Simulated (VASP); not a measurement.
# BaTe (Fm-3m) in VASP: further runs

BaTe is run at these levels: PBEsol, HSE06; tasks: single point.

Everything below comes from runs of VASP 6.6.1. Logs are shortened: lines on timing, memory, paths and dates and some standing lists are left out, and cuts for length are marked.

### Step 1. The cell of the first run

It takes space group Fm-3m (No. 225, cubic). The conventional cell has a = 7.065 Å, b = 7.065 Å, c = 7.065 Å, α = 90.00°, β = 90.00°, γ = 90.00°. Within 4.6 Å of Ba (site symmetry m-3m) lie 6 Te at 3.53 Å. Te (site symmetry m-3m) has 6 Ba at 3.53 Å within 4.6 Å.

### Step 2. Single point, PBEsol

Input file INCAR:

```
PREC     = Accurate       # precision mode
ENCUT    = 520            # plane-wave cutoff, eV
EDIFF    = 1E-6           # SCF threshold, eV
ISMEAR   = 0              # smearing method
SIGMA    = 0.01           # smearing width, eV
LREAL    = F              # projectors in reciprocal space
LASPH    = T              # aspherical terms in the spheres
NELM     = 80             # most SCF steps
ALGO     = Normal         # electronic algorithm
ISIF     = 2              # what is computed and relaxed
LWAVE    = F              # write WAVECAR
LCHARG   = F              # write CHGCAR
GGA      = PS             # functional
NBANDS   = 15             # bands
```

Input file KPOINTS:

```
regular mesh
0
Gamma
  4 4 4
```

Input file POSCAR:

```
BaTe
1.0
    0.0000000000      3.5323868345      3.5323868345
    3.5323868345      0.0000000000      3.5323868345
    3.5323868345      3.5323868345      0.0000000000
Ba Te
1 1
Direct
    0.0000000000      0.0000000000      0.0000000000
    0.5000000000      0.5000000000      0.5000000000
```

Potentials or basis: VASP PAW PBE potentials, release 64 (Ba_sv, Te).

The run is started by

```
$ cat potpaw_PBE.64/Ba_sv/POTCAR potpaw_PBE.64/Te/POTCAR > POTCAR
$ mpirun -np 1 vasp_std > vasp.out
```

OUTCAR:

```text
PREC = Accurate
   ENCUT = 520
   EDIFF = 1E-6
   ISMEAR = 0
   LREAL = F
   LASPH = T
   NELM = 80
   ISIF = 2
   GGA = PS

 ion  position               nearest neighbor table
   1  0.000  0.000  0.000-   2 3.53   2 3.53   2 3.53   2 3.53   2 3.53   2 3.53
   2  0.500  0.500  0.500-   1 3.53   1 3.53   1 3.53   1 3.53   1 3.53   1 3.53

  LATTYP: Found a face centered cubic cell.
 ALAT       =     7.0647736690

  Lattice vectors:

 A1 = (   0.0000000000,   3.5323868345,   3.5323868345)
 A2 = (   3.5323868345,   0.0000000000,   3.5323868345)
 A3 = (   3.5323868345,   3.5323868345,   0.0000000000)

Analysis of symmetry for initial positions (statically):
=====================================================================
 Subroutine PRICEL returns:
 Original cell was already a primitive cell.

 Routine SETGRP: Setting up the symmetry group for a
 face centered cubic supercell.

 Subroutine GETGRP returns: Found 48 space group operations
 (whereof 48 operations were pure point group operations)
 out of a pool of 48 trial point group operations.

The static configuration has the point symmetry O_h .

Analysis of symmetry for dynamics (positions and initial velocities):
=====================================================================
 Subroutine PRICEL returns:
 Original cell was already a primitive cell.

 Routine SETGRP: Setting up the symmetry group for a
 face centered cubic supercell.

 Subroutine GETGRP returns: Found 48 space group operations
 (whereof 48 operations were pure point group operations)
 out of a pool of 48 trial point group operations.

The dynamic configuration has the point symmetry O_h .

 Subroutine INISYM returns: Found 48 space group operations
 (whereof 48 operations are pure point group operations),
 and found     1 'primitive' translations

----------------------------------------------------------------------------------------

                                     Primitive cell

  volume of cell :      88.1525

  direct lattice vectors                    reciprocal lattice vectors
     0.000000000  3.532386835  3.532386835    -0.141547351  0.141547351  0.141547351
     3.532386835  0.000000000  3.532386835     0.141547351 -0.141547351  0.141547351
     3.532386835  3.532386835  0.000000000     0.141547351  0.141547351 -0.141547351

  length of vectors
     4.995549369  4.995549369  4.995549369     0.245167204  0.245167204  0.245167204

  position of ions in fractional coordinates (direct lattice)
     0.000000000  0.000000000  0.000000000
     0.500000000  0.500000000  0.500000000

  ion indices of the primitive-cell ions
   primitive index   ion index
                 1           1
                 2           2

----------------------------------------------------------------------------------------

 KPOINTS: regular mesh

Automatic generation of k-mesh.
 Grid dimensions read from file:
 generate k-points for:    4    4    4

 Generating k-lattice:

  Cartesian coordinates                     Fractional coordinates (reciprocal lattice)
    -0.035386838  0.035386838  0.035386838     0.250000000  0.000000000  0.000000000
     0.035386838 -0.035386838  0.035386838     0.000000000  0.250000000  0.000000000
     0.035386838  0.035386838 -0.035386838     0.000000000  0.000000000  0.250000000

  Length of vectors
     0.061291801  0.061291801  0.061291801

  Shift w.r.t. Gamma in fractional coordinates (k-lattice)
     0.000000000  0.000000000  0.000000000

 Subroutine IBZKPT returns following result:
 ===========================================

 Found      8 irreducible k-points:

 Following reciprocal coordinates:
            Coordinates               Weight
  0.000000  0.000000  0.000000      1.000000
  0.250000  0.000000  0.000000      8.000000
  0.500000  0.000000  0.000000      4.000000
  0.250000  0.250000  0.000000      6.000000
  0.500000  0.250000  0.000000     24.000000
 -0.250000  0.250000  0.000000     12.000000
  0.500000  0.500000  0.000000      3.000000
 -0.250000  0.500000  0.250000      6.000000
   k-points           NKPTS =      8   k-points in BZ     NKDIM =      8   number of bands    NBANDS=     15
   number of dos      NEDOS =    301   number of ions     NIONS =      2
   total plane-waves  NPLWV =  64000
   dimension x,y,z NGX =    40 NGY =   40 NGZ =   40
   dimension x,y,z NGXF=    80 NGYF=   80 NGZF=   80
   ions per type =               1   1
   NGX,Y,Z   is equivalent  to a cutoff of  13.31, 13.31, 13.31 a.u.
   NGXF,Y,Z  is equivalent  to a cutoff of  26.62, 26.62, 26.62 a.u.
 SYSTEM =  unknown system
   PREC   = accura    normal or accurate (medium, high low for compatibility)
   ISTART =      0    job   : 0-new  1-cont  2-samecut
   ICHARG =      2    charge: 1-file 2-atom 10-const
   ISPIN  =      1    spin polarized calculation?
   LNONCOLLINEAR =      F non collinear calculations
   LSORBIT =      F    spin-orbit coupling
   LASPH  =      T    aspherical Exc in radial PAW
   ENCUT  =  520.0 eV  38.22 Ry    6.18 a.u.   9.29  9.29  9.29*2*pi/ulx,y,z
   NELM   =     80;   NELMIN=  2; NELMDL= -5     # of ELM steps
   EDIFF  = 0.1E-05   stopping-criterion for ELM
   LREAL  =      F    real-space projection
   EDIFFG = 0.1E-04   stopping-criterion for IOM
   NSW    =      0    number of steps for IOM
   IBRION =     -1    ionic relax: 0-MD 1-quasi-New 2-CG
   NFREE  =      0    steps in history (QN), initial steepest desc. (CG)
   ISIF   =      2    stress and relaxation
   ISYM   =      2    0-nonsym 1-usesym 2-fastsym
   POTIM  = 0.5000    time-step for ionic-motion
   TEBEG  =    0.0;   TEEND  =   0.0 temperature during run
   PSTRESS=    0.0 pullay stress
   NELECT =      16.0000    total number of electrons
   NUPDOWN=      -1.0000    fix difference up-down
   EMIN   =  10.00;   EMAX   =-10.00  energy-range for DOS
   EFERMI =   0.00;   METHOD = LEGACY
   ISMEAR =     0;   SIGMA  =   0.01  broadening in eV -4-tet -1-fermi 0-gaus
   EFERMI_NEDOS =   21; number of points for ismear=-14 and -15
   IALGO  =     38    algorithm
   IMIX   =      4    mixing-type and parameters
     AMIX     =   0.40;   BMIX     =  1.00
     AMIX_MAG =   1.60;   BMIX_MAG =  1.00
  volume/ion in A,a.u.               =      44.08       297.44
  Fermi-wavevector in a.u.,A,eV,Ry     =   0.926908  1.751602 11.689557  0.859158
  Thomas-Fermi vector in A             =   2.052921
   LORBIT       =      0    0 simple, 1 ext, 2 COOP (PROOUT), +10 PAW based schemes
   GGA     = PS    functional components
   LHFCALC =     F    Hartree Fock is set to
   AEXX    =    0.0000 exact exchange contribution
   IVDW    =     0    specifies the selected vdW correction
   LEPSILON=     F    determine dielectric tensor
   LRPA    =     F    only Hartree local field effects (RPA)
 non-spin polarized calculation
 Gauss-broadening in eV      SIGMA  =   0.01
  energy-cutoff  :      520.00
  volume of cell :       88.15
 maximum number of plane-waves:      2421
 NGX is ok and might be reduce to    40

 number of electron      16.0000000 magnetization

 Free energy of the ion-electron system (eV)
  ---------------------------------------------------
  ext. energy  EPLUGINS =         0.00000000
  ---------------------------------------------------
  free energy    TOTEN  =        -9.16851200 eV

  energy without entropy =       -9.16851200  energy(sigma->0) =       -9.16851200

 E-fermi :   2.0563     XC(G=0):  -8.2976

 val. band max:        1.9910215458   @ k =   0.0000   0.0000   0.0000
 cond. band min:       3.4746201097   @ k =   0.5000   0.5000   0.0000
 fundamental gap:      1.4835985639
 Fermi energy:         2.0562778063

 k-point     1 :       0.0000    0.0000    0.0000
  band No.  band energies     occupation
      1     -25.0749      2.00000
      2     -10.2043      2.00000
      3     -10.2043      2.00000
      4     -10.2043      2.00000
      5      -7.5256      2.00000
      6       1.9910      2.00000
      7       1.9910      2.00000
      8       1.9910      2.00000
      9       4.6353      0.00000
     10       4.8656      0.00000
     11       4.8656      0.00000
     12       4.8656      0.00000
     13       5.4812      0.00000
     14       5.4812      0.00000
     15       8.8176      0.00000

 k-point     2 :       0.2500    0.0000    0.0000
  band No.  band energies     occupation
      1     -25.0691      2.00000
      2     -10.4096      2.00000
      3     -10.2101      2.00000
      4     -10.2101      2.00000
      5      -7.1802      2.00000
      6       0.6300      2.00000
      7       1.3434      2.00000
      8       1.3434      2.00000
      9       5.0076      0.00000
     10       5.5639      0.00000
     11       5.5639      0.00000
     12       6.5775      0.00000
     13       6.9621      0.00000
     14       6.9621      0.00000
     15      10.0669      0.00000

 k-point     3 :       0.5000    0.0000    0.0000
  band No.  band energies     occupation
      1     -25.0634      2.00000
      2     -10.5828      2.00000
      3     -10.2158      2.00000
      4     -10.2158      2.00000
      5      -6.8511      2.00000
      6      -0.2190      2.00000
      7       0.9012      2.00000
      8       0.9012      2.00000
      9       6.0200      0.00000
     10       6.6182      0.00000
     11       6.7745      0.00000
     12       6.7745      0.00000
     13       8.8037      0.00000
     14       8.8037      0.00000
     15       9.2680      0.00000
[... 55 lines left out ...]
 k-point     7 :       0.5000    0.5000    0.0000
  band No.  band energies     occupation
      1     -25.0596      2.00000
      2     -10.3954      2.00000
      3     -10.2809      2.00000
      4     -10.2809      2.00000
      5      -7.3233      2.00000
      6       0.8433      2.00000
      7       1.6017      2.00000
      8       1.6017      2.00000
      9       3.4746      0.00000
     10       6.3520      0.00000
     11       6.4001      0.00000
     12       7.4205      0.00000
     13       7.6083      0.00000
     14       7.6083      0.00000
     15       9.5531      0.00000

 k-point     8 :      -0.2500    0.5000    0.2500
  band No.  band energies     occupation
      1     -25.0596      2.00000
      2     -10.3397      2.00000
      3     -10.3383      2.00000
      4     -10.3383      2.00000
      5      -7.1409      2.00000
      6       0.7378      2.00000
      7       1.0383      2.00000
      8       1.0383      2.00000
      9       5.4248      0.00000
     10       5.4248      0.00000
     11       6.6671      0.00000
     12       6.9767      0.00000
     13       7.6195      0.00000
     14       9.8608      0.00000
     15       9.9492      0.00000

------------------------ aborting loop because EDIFF is reached ----------------------------------------

  FORCE on cell =-STRESS in cart. coord.  units (eV):
  Direction    XX          YY          ZZ          XY          YZ          ZX
  --------------------------------------------------------------------------------------
  -------------------------------------------------------------------------------------
  Total       -0.6202177     -0.6202177     -0.6202177      0.0000000      0.0000000      0.0000000
  in kB      -11.2724930    -11.2724930    -11.2724930      0.0000000      0.0000000      0.0000000
  external PRESSURE =     -11.2724930 kB  Pullay stress =       0.0000000 kB

 VOLUME and BASIS-vectors are now :
 -----------------------------------------------------------------------------
  energy-cutoff  :      520.00
  volume of cell :       88.15
      direct lattice vectors                 reciprocal lattice vectors
     0.000000000  3.532386835  3.532386835    -0.141547351  0.141547351  0.141547351
     3.532386835  0.000000000  3.532386835     0.141547351 -0.141547351  0.141547351
     3.532386835  3.532386835  0.000000000     0.141547351  0.141547351 -0.141547351

 POSITION                                       TOTAL-FORCE (eV/Angst)
 -----------------------------------------------------------------------------------
      0.00000      0.00000      0.00000         0.000000      0.000000      0.000000
      3.53239      3.53239      3.53239        -0.000000     -0.000000     -0.000000
 -----------------------------------------------------------------------------------
    total drift:                                0.000000     -0.000000     -0.000000

  FREE ENERGIE OF THE ION-ELECTRON SYSTEM (eV)
  ---------------------------------------------------
  free  energy   TOTEN  =        -9.1685120045 eV

  energy  without entropy=       -9.1685120045  energy(sigma->0) =       -9.16851200
```

Wall time 24 s (1 thread of Intel Xeon Platinum 8375C at 2.90GHz (Ice Lake), shared host); peak memory 0.23 GiB.

Results:

```yaml
Free_energy: -9.1685 eV
Pressure: -1.1 GPa
Band_gap_on_the_k_mesh: 1.48 eV (least direct gap 1.87 eV)
```

Caveat: the PAW data sets were made with another functional, which shifts forces and pressure a little; spin-orbit coupling is left out, which moves the levels of the heavy elements.

### Step 3. Single point, HSE06

POSCAR is that of step 2.

Input file INCAR.step1:

```
SYSTEM = BaTe
ALGO = Normal ; EDIFF = 1E-5
ENCUT = 520 ; GGA = PE
ISIF = 2 ; ISMEAR = 0
LASPH = .True. ; LCHARG = .False.
LREAL = .False. ; LWAVE = .True.
NBANDS = 15 ; NELM = 100
PREC = Accurate ; SIGMA = 0.01
```

Input file INCAR.step2:

```
SYSTEM = BaTe
ALGO = Normal ; EDIFF = 1E-6
ENCUT = 520 ; GGA = PE
HFSCREEN = 0.2079 ; ISIF = 2
ISMEAR = 0 ; ISTART = 1
LASPH = .True. ; LCHARG = .False.
LHFCALC = .True. ; LREAL = .False.
LWAVE = .False. ; NBANDS = 15
NELM = 100 ; PREC = Accurate
PRECFOCK = Normal ; SIGMA = 0.01
```

Input file KPOINTS:

```
k-points
0
Gamma
  4 4 4
  0 0 0
```

Potentials or basis: VASP PAW PBE potentials, release 64 (Ba_sv, Te).

The run is started by

```
$ cat potpaw_PBE.64/Ba_sv/POTCAR potpaw_PBE.64/Te/POTCAR > POTCAR
$ cp INCAR.step1 INCAR
$ mpirun -np 1 vasp_std > vasp.out
$ cp INCAR.step2 INCAR
$ mpirun -np 1 vasp_std > vasp.out
```

Run time: 12 min. Hardware: 1 thread of Intel Xeon Platinum 8375C at 2.90GHz (Ice Lake), shared host; peak memory 0.36 GiB.

It converged, with:

```yaml
Free_energy: -9.8006 eV
Pressure: 0.0 GPa
Band_gap_on_the_k_mesh: 2.30 eV (least direct gap 2.73 eV)
```

Levels at points of the mesh, in eV from the valence-band top:
```tsv
k point	band 4	band 5	band 6	band 7	band 8	band 9	band 10	band 11	band 12	band 13
(0.00, 0.00, 0.00)	-13.09	-10.33	0.00	0.00	0.00	3.54	3.79	3.79	3.79	4.39
(0.50, 0.00, 0.00)	-13.09	-9.55	-2.32	-1.13	-1.13	4.88	5.68	5.87	5.87	7.77
(0.50, 0.50, 0.00)	-13.17	-10.09	-1.25	-0.43	-0.43	2.30	5.32	5.38	6.48	6.75
```

Caveat: the PAW data sets were made with another functional, which shifts forces and pressure a little; spin-orbit coupling is left out, which moves the levels of the heavy elements.
